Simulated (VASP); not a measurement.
Wanted: the native input for a VASP 6.6.1 run.

| Property | Result |
| --- | --- |
| Task | single point |
| Functional | r2SCAN |
| Potentials or basis | VASP PAW PBE potentials, release 64 (Si, Ni) |
| Cutoff | 660 eV |
| k mesh | 3 × 3 × 3 |
| Occupations | methfessel-paxton, width 0.1 eV |
| Spin | collinear spin, ferromagnetic start |
| Starting moments | [0.0, 0.0, 1.5] μB |
| Dipole correction | no |
| Further INCAR settings | ALGO = Normal; EDIFF = 1e-06; NBANDS = 20 |

Crystal: Si2Ni.

```
Si Ni
1.0
     0.00000    2.70300    2.70300
     2.70300    0.00000    2.70300
     2.70300    2.70300    0.00000
Si Ni
2 1
Direct
  0.25000 0.25000 0.25000
  0.76000 0.75000 0.75000
  0.00000 0.00000 0.00000
```

The input as run:

POSCAR

```
Si2Ni
1.0
    0.0000000000      2.7030000000      2.7030000000
    2.7030000000      0.0000000000      2.7030000000
    2.7030000000      2.7030000000      0.0000000000
Si Ni
2 1
Direct
    0.2500000000      0.2500000000      0.2500000000
    0.7600000000      0.7500000000      0.7500000000
    0.0000000000      0.0000000000      0.0000000000
```

INCAR.step1

```
ALGO = Normal ; EDIFF = 1E-5
ENCUT = 660 ; GGA = PE
GGA_COMPAT = False ; ISMEAR = 1
ISPIN = 2 ; LASPH = True
LCHARG = False ; LMAXMIX = 4
LREAL = False ; LWAVE = True
MAGMOM = 0 0 1.5 ; NBANDS = 20
NELM = 200 ; PREC = Accurate
SIGMA = 0.1
```

INCAR.step2

```
ALGO = Normal ; EDIFF = 1E-6
ENCUT = 660 ; GGA_COMPAT = False
ISIF = 2 ; ISMEAR = 1
ISPIN = 2 ; ISTART = 1
LASPH = True ; LCHARG = False
LMAXMIX = 4 ; LMIXTAU = True
LORBIT = 11 ; LREAL = False
LWAVE = False ; MAGMOM = 0 0 1.5
METAGGA = R2SCAN ; NBANDS = 20
NELM = 200 ; PREC = Accurate
SIGMA = 0.1
```

KPOINTS

```
k-points
0
Gamma
  3 3 3
```

Potentials or basis: VASP PAW PBE potentials, release 64 (Si, Ni).

Launch:

```sh
$ cat potpaw_PBE.64/Si/POTCAR potpaw_PBE.64/Ni/POTCAR > POTCAR
$ cp INCAR.step1 INCAR
$ mpirun -np 1 vasp_std > vasp.out
$ cp INCAR.step2 INCAR
$ mpirun -np 1 vasp_std > vasp.out
```

Results of the run:

```yaml
Pressure: -3.8 GPa
Largest_force: 0.399 eV/Å
Net_moment: -0.21 μB per cell
Site_moments: Si -0.03; Ni -0.17 μB
Valence_electrons_inside_the_program's_atomic_spheres: Si 1.58; Ni 9.86
```

Caveat: the k points lie up to 0.67 Å⁻¹ apart; the PAW data sets were made with another functional, which shifts forces and pressure a little.

It took 81 s on 1 thread of Intel(R) Xeon(R) Processor (Emerald Rapids), on a shared host, peak memory 0.22 GiB.
